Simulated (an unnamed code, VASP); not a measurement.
Two plane-wave programs on GaW2

```xyz
3
Lattice="0.0000 2.9754 2.9754 2.9754 0.0000 2.9754 2.9754 2.9754 0.0000" Properties=species:S:1:pos:R:3 pbc="T T T"
Ga    0.0000    0.0000    0.0000
W     1.4877    1.4877    1.4877
W     4.4632    4.4632    4.4632
```

Alike in both runs: functional PBE; k mesh 14 × 14 × 14; occupations gaussian, width 0.1 eV; no spin polarisation.

The unnamed code relaxed the structure, and its values are those at the end. VASP's run is a single point on that final structure, the one shown.

|  | VASP | unnamed code |
| --- | --- | --- |
| version | VASP 6.6.1 | unnamed code |
| potentials or method | VASP PAW PBE potentials, release 64 (Ga_d, W_sv) | scalar-relativistic, plane waves, PAW |
| plane-wave cutoff (eV) | 520 | 420 |
| valence electrons in the cell | 41 | 41 |

```tsv
	VASP	unnamed code	unnamed code less VASP
gap on the k mesh at the Fermi level (eV)	none	none	-
pressure (GPa)	0.4	0.0	-0.38
```

A gap of «none» marks a metal or a gap that the smearing closes. The functional is the same, so the differences come from potentials, cutoffs and numerics.

Spin-orbit coupling is off throughout.

Run times:

|  | unnamed code | VASP |
| --- | --- | --- |
| wall time | 40 s | not given |
| run on | 1 thread | 1 core |
| processor | Arm Neoverse V1 | Intel Xeon 6975P-C (Granite Rapids) |
| launch command | `dft run input.yaml --threads 1 --pin off --max-ram 2560MiB --backend cpu --events-out ev --progress --plain --runs-dir out` | `mpirun -np 1 vasp_std > vasp.out` |

Each time is that of a single run on a shared host, so it is rough. The unnamed code's time covers its whole relaxation, of 4 steps. The unnamed code was a development build.
